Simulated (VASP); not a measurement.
Here is a VASP 6.6.1 calculation.

The input INCAR:

```
SYSTEM = I
PREC = Accurate
ENCUT = 520
EDIFF = 1E-6
ISMEAR = -1
SIGMA = 0.05
LREAL = .FALSE.
LASPH = .TRUE.
NELM = 80
ALGO = Normal
ISIF = 2
LWAVE = .FALSE.
LCHARG = .TRUE.
LELF = .TRUE.
LVHAR = .TRUE.
NBANDS = 14
```

File KPOINTS:

```
Automatic mesh
0
G
  14 14 8
  0 0 0
```

File POSCAR:

```
I
1.0
    3.0567087228      0.0000000000      0.0000000000
   -1.5283543614      2.6471874059      0.0000000000
    0.0000000000      0.0000000000      5.3352813264
I
2
Direct
    0.3333333333      0.6666666667      0.2500000000
    0.6666666667      0.3333333333      0.7500000000
```

Potentials or basis: VASP PAW LDA potentials, release 64 (I).

The run is started by

```sh
$ cat potpaw_LDA.64/I/POTCAR > POTCAR
$ mpirun -np 1 vasp_std > vasp.out
```

Problem. Estimate the pressure.

Solution. 34.9 GPa.

Problem. Predict the band gap on the k mesh.

Solution. Zero (bands 7 and 8 overlap by 5.74 eV).

Caveat: the cell stands under pressure; spin-orbit coupling is left out, which moves the levels of the heavy elements.

Run time: the LDA single point behind this (2 atoms in its input) took 29 s (wall time) on one MPI rank of Intel Xeon (Emerald Rapids). The host was shared with other jobs.
